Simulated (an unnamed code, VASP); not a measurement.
One calculation of TaN, two programs

File INCAR:

```
ALGO     = Normal         # electronic algorithm
EDIFF    = 1E-6           # SCF threshold, eV
ENCUT    = 700            # plane-wave cutoff, eV
GGA      = PE             # functional
GGA_COMPAT= False        
ISIF     = 2              # what is computed and relaxed
ISMEAR   = 0              # smearing method
LASPH    = True           # aspherical terms in the spheres
LCHARG   = False          # write CHGCAR
LREAL    = False          # projectors in reciprocal space
LWAVE    = False          # write WAVECAR
NBANDS   = 26             # bands
NELM     = 120            # most SCF steps
PREC     = Accurate       # precision mode
SIGMA    = 0.15           # smearing width, eV
```

Contents of KPOINTS:

```
k-points
0
Gamma
  18 18 8
```

The input POSCAR:

```
TaN
1.0
    3.3174577041      0.0000000000      0.0000000000
   -1.6587288521      2.8730026477      0.0000000000
    0.0000000000      0.0000000000      6.1701395839
Ta N
2 2
Direct
    0.3333333333      0.6666666667      0.0304880884
    0.6666666667      0.3333333333      0.5304880884
    0.3333333333      0.6666666667      0.3545119116
    0.6666666667      0.3333333333      0.8545119116
```

Input for the unnamed code:

```yaml
crystal:
  lattice:
    - [3.3174577041, 0.0, 0.0]
    - [-1.6587288521, 2.8730026477, 0.0]
    - [0.0, 0.0, 6.1701395839]
  atoms:
    - { symbol: Ta, position: [0.3333333333, 0.6666666667, 0.0304880884] }
    - { symbol: Ta, position: [0.6666666667, 0.3333333333, 0.5304880884] }
    - { symbol: "N", position: [0.3333333333, 0.6666666667, 0.3545119116] }
    - { symbol: "N", position: [0.6666666667, 0.3333333333, 0.8545119116] }
basis:
  ecutwfc: 520.0
kpoints:
  mp_grid: { grid: [18, 18, 8] }
hamiltonian:
  xc: pbe
  pseudopotentials: { kind: paw, paw: { folder: soft_1 } }
scf:
  occupations: { method: gaussian, width: 0.15 }
output:
  forces: true
  stress: true
  eigenvalues: true
```

Alike in both runs: task single point; functional PBE; k mesh 18 × 18 × 8; occupations gaussian, width 0.15 eV; no spin polarisation.

```csv
,VASP,unnamed code
version,VASP 6.6.1,unnamed code
potentials or method,"VASP PAW PBE potentials, release 64 (Ta_sv_GW, N)","scalar-relativistic, plane waves, PAW"
plane-wave cutoff (eV),700,520
valence electrons in the cell,36,36
```

The unnamed code gave:

| Property | Result |
| --- | --- |
| gap on the k mesh at the Fermi level (eV) | none |
| pressure (GPa) | -20.8 |
| traceless stress, the component that is largest in VASP (GPa) | 2.56 |
| rms of the force components (eV/Å) | 0.211 |

Problem. Estimate VASP's values.

Solution. gap on the k mesh at the Fermi level (eV): none; pressure (GPa): -20.9; traceless stress, the component that is largest in VASP (GPa): 2.71; rms of the force components (eV/Å): 0.221.

Atom by atom the forces differ by 0.010 eV/Å (rms over components). A gap of «none» marks a metal or a gap that the smearing closes.

Neither program's run includes spin-orbit coupling.

Time and hardware:

- unnamed code: 25 s of wall time on 2 threads of an Arm Neoverse N1, started by `dft run input.yaml --threads 2 --pin off --max-ram 4096MiB --backend cpu --events-out ev --progress --plain --runs-dir out`.

Each run was timed once on a shared host, so it is rough. A run may also have computed things that aren't shown. The unnamed code was a development build. These times show the scale of the cost.
